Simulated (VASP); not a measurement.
Set up this calculation in VASP 6.6.1, as the native input.

| Property | Result |
| --- | --- |
| Task | equation of state |
| Functional | AM05 |
| Potentials or basis | VASP PAW PBE potentials, release 64 (Sn_d, O) |
| Cutoff | 840 eV |
| k mesh | 13 × 13 × 13 |
| Occupations | gaussian, width 0.03 eV |
| Spin | no spin polarisation |
| Tolerance level | tight |
| Purpose | equation of state |
| Eos scales | [0.91, 0.94, 0.97, 1.0, 1.03, 1.06, 1.09] |
| Further INCAR settings | ALGO = Normal; EDIFF = 1e-07; NSW = 0 |

The structure of SnO2 lies in POSCAR.step2:

```
SnO2
1.0
    1.5840819130      0.9145701189      4.7025938089
   -1.5840819130      0.9145701189      4.7025938089
    0.0000000000     -1.8291402378      4.7025938089
Sn O
1 2
Direct
    0.5000000000      0.5000000000      0.5000000000
    0.7628300000      0.7628300000      0.7628300000
    0.2371700000      0.2371700000      0.2371700000
```

The structure of SnO2 lies in POSCAR.step3:

```
SnO2
1.0
    1.6007576849      0.9241978803      4.7520984343
   -1.6007576849      0.9241978803      4.7520984343
    0.0000000000     -1.8483957606      4.7520984343
Sn O
1 2
Direct
    0.5000000000      0.5000000000      0.5000000000
    0.7628300000      0.7628300000      0.7628300000
    0.2371700000      0.2371700000      0.2371700000
```

The structure of SnO2 lies in POSCAR.step4:

```
SnO2
1.0
    1.6170930752      0.9336291223      4.8005925840
   -1.6170930752      0.9336291223      4.8005925840
    0.0000000000     -1.8672582446      4.8005925840
Sn O
1 2
Direct
    0.5000000000      0.5000000000      0.5000000000
    0.7628300000      0.7628300000      0.7628300000
    0.2371700000      0.2371700000      0.2371700000
```

The structure of SnO2 lies in POSCAR.step5:

```
SnO2
1.0
    1.6331049391      0.9428735762      4.8481262950
   -1.6331049391      0.9428735762      4.8481262950
    0.0000000000     -1.8857471524      4.8481262950
Sn O
1 2
Direct
    0.5000000000      0.5000000000      0.5000000000
    0.7628300000      0.7628300000      0.7628300000
    0.2371700000      0.2371700000      0.2371700000
```

The structure of SnO2 lies in POSCAR.step6:

```
SnO2
1.0
    1.6488088345      0.9519402245      4.8947457539
   -1.6488088345      0.9519402245      4.8947457539
    0.0000000000     -1.9038804490      4.8947457539
Sn O
1 2
Direct
    0.5000000000      0.5000000000      0.5000000000
    0.7628300000      0.7628300000      0.7628300000
    0.2371700000      0.2371700000      0.2371700000
```

The structure of SnO2 lies in POSCAR.step7:

```
SnO2
1.0
    1.6642191561      0.9608373778      4.9404936929
   -1.6642191561      0.9608373778      4.9404936929
    0.0000000000     -1.9216747556      4.9404936929
Sn O
1 2
Direct
    0.5000000000      0.5000000000      0.5000000000
    0.7628300000      0.7628300000      0.7628300000
    0.2371700000      0.2371700000      0.2371700000
```

One way to write it, as run:

POSCAR.step1

```
SnO2
1.0
    1.5670474539      0.9047352694      4.6520243648
   -1.5670474539      0.9047352694      4.6520243648
    0.0000000000     -1.8094705388      4.6520243648
Sn O
1 2
Direct
    0.5000000000      0.5000000000      0.5000000000
    0.7628300000      0.7628300000      0.7628300000
    0.2371700000      0.2371700000      0.2371700000
```

INCAR

```
SYSTEM = SnO2
ALGO     = Normal         ! electronic algorithm
EDIFF    = 1E-7           ! SCF threshold, eV
EFERMI   = MIDGAP       
ENCUT    = 840            ! plane-wave cutoff, eV
GGA      = AM             ! functional
GGA_COMPAT= .False.      
ISIF     = 2              ! what is computed and relaxed
ISMEAR   = 0              ! smearing method
KPAR     = 8            
LASPH    = .True.         ! aspherical terms in the spheres
LCHARG   = .False.        ! write CHGCAR
LREAL    = .False.        ! projectors in reciprocal space
LWAVE    = .False.        ! write WAVECAR
NELM     = 120            ! most SCF steps
NSW      = 0              ! ionic steps
PREC     = Accurate       ! precision mode
SIGMA    = 0.03           ! smearing width, eV
```

KPOINTS

```
Automatic mesh
0
Gamma
  13 13 13
  0 0 0
```

Potentials or basis: VASP PAW PBE potentials, release 64 (Sn_d, O).

Run with:

```bash
$ cat potpaw_PBE.64/Sn_d/POTCAR potpaw_PBE.64/O/POTCAR > POTCAR
$ cp POSCAR.step1 POSCAR
$ mpirun -np 8 vasp_std > vasp.out
$ cp POSCAR.step2 POSCAR
$ mpirun -np 8 vasp_std > vasp.out
$ cp POSCAR.step3 POSCAR
$ mpirun -np 8 vasp_std > vasp.out
$ cp POSCAR.step4 POSCAR
$ mpirun -np 8 vasp_std > vasp.out
$ cp POSCAR.step5 POSCAR
$ mpirun -np 8 vasp_std > vasp.out
$ cp POSCAR.step6 POSCAR
$ mpirun -np 8 vasp_std > vasp.out
$ cp POSCAR.step7 POSCAR
$ mpirun -np 8 vasp_std > vasp.out
```

It gave:

```
Equilibrium volume                        : 14.07 Å³/atom
Bulk modulus at fixed shape and positions : 153 GPa
Pressure derivative of the bulk modulus   : 4.8
```

Caveat: the cell was scaled at fixed shape and fractional positions, which overstates the stiffness of a crystal with free parameters, most of all of layers and chains; the PAW data sets were made with another functional, which shifts forces and pressure a little; spin-orbit coupling is left out, which moves the levels of the heavy elements.

It took 12 min on 8 MPI ranks on Intel(R) Xeon(R) 6975P-C (Granite Rapids), with other jobs on the host, peak memory 0.6 GiB a rank.
